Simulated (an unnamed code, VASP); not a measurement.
## Two plane-wave programs on MoS2

File INCAR:

```
PREC     = Accurate       # precision mode
ENCUT    = 400            # plane-wave cutoff, eV
EDIFF    = 1E-6           # SCF threshold, eV
ISMEAR   = 0              # smearing method
SIGMA    = 0.04           # smearing width, eV
LREAL    = False          # projectors in reciprocal space
LASPH    = True           # aspherical terms in the spheres
NELM     = 120            # most SCF steps
ALGO     = Normal         # electronic algorithm
ISIF     = 2              # what is computed and relaxed
LWAVE    = False          # write WAVECAR
LCHARG   = True           # write CHGCAR
LDIPOL   = True         
IDIPOL   = 3            
DIPOL    = 0.5 0.5 0.616
GGA      = PS             # functional
IVDW     = 13             # dispersion correction
LELF     = True           # ELF
LVHAR    = True         
LVACPOTAV= True         
NBANDS   = 20             # bands
GGA_COMPAT= False        
NELMDL   = -8
```

File KPOINTS:

```
Automatic mesh
0
Gamma
  12 12 1
```

POSCAR

```
MoS2
1.0
    3.1251710182      0.0000000000      0.0000000000
   -1.5625855091      2.7064774930      0.0000000000
    0.0000000000      0.0000000000     25.1112758848
S Mo
2 1
Direct
    0.6666666667      0.3333333333      0.5512485956
    0.6666666667      0.3333333333      0.6796306490
    0.3333333333      0.6666666667      0.6182375050
```

Input for the unnamed code:

```yaml
crystal:
  lattice:
    - [3.1251710182, 0.0, 0.0]
    - [-1.5625855091, 2.706477493, 0.0]
    - [0.0, 0.0, 25.1112758848]
  atoms:
    - { symbol: S, position: [0.6666666667, 0.3333333333, 0.5512485956] }
    - { symbol: Mo, position: [0.3333333333, 0.6666666667, 0.618237505] }
    - { symbol: S, position: [0.6666666667, 0.3333333333, 0.679630649] }
basis:
  ecutwfc: 420
kpoints:
  mp_grid: { grid: [12, 12, 1] }
hamiltonian:
  xc: pbesol
  dispersion: d4
  pseudopotentials: { kind: paw, paw: { folder: soft_1 } }
scf:
  occupations: { method: gaussian, width: 0.04 }
  n_extra_bands: 7
  max_iter: 160
output:
  forces: true
  eigenvalues: true
  write_density: true
  write_potential: true
  elf: true
  volumetric_format: npy
efield:
  axis: 3
  dipole_correction: true
```

Alike in both runs: task single point; functional PBEsol; dispersion D4; k mesh 12 × 12 × 1; occupations gaussian, width 0.04 eV; no spin polarisation.

|  | VASP | unnamed code |
| --- | --- | --- |
| version | VASP 6.6.1 | unnamed code |
| potentials or method | VASP PAW PBE potentials, release 64 (S, Mo_sv), cutoff 400 eV | scalar-relativistic, plane waves, PAW |
| valence electrons in the cell | 26 | 26 |

|  | VASP | unnamed code | unnamed code less VASP |
| --- | --- | --- | --- |
| gap on the k mesh at the Fermi level (eV) | 1.69 | 1.69 | -0.003 |
| least direct gap on the mesh (eV) | 1.95 | 1.94 | -0.005 |
| rms of the force components (eV/Å) | 0.898 | 0.899 | +0.0005 |

VASP's potentials were made for PBE, not for PBEsol, and the unnamed code warns of the same on its side.

How long it took:

|  | unnamed code | VASP |
| --- | --- | --- |
| wall time | 2.4 s | not given |
| run on | 4 threads | 1 core |
| processor | AMD EPYC 7R43 (Zen 3) | Intel Xeon 8259CL |
| launch command | `dft run input.yaml --threads 4 --pin off --max-ram 10240MiB --backend cpu --events-out ev --progress --plain --runs-dir out` | `mpirun -np 1 vasp_std > vasp.out` |

Each run was timed once on a shared host, so it is rough. A time includes anything else that the run computed. The unnamed code was a development build. These times show the scale of the cost.
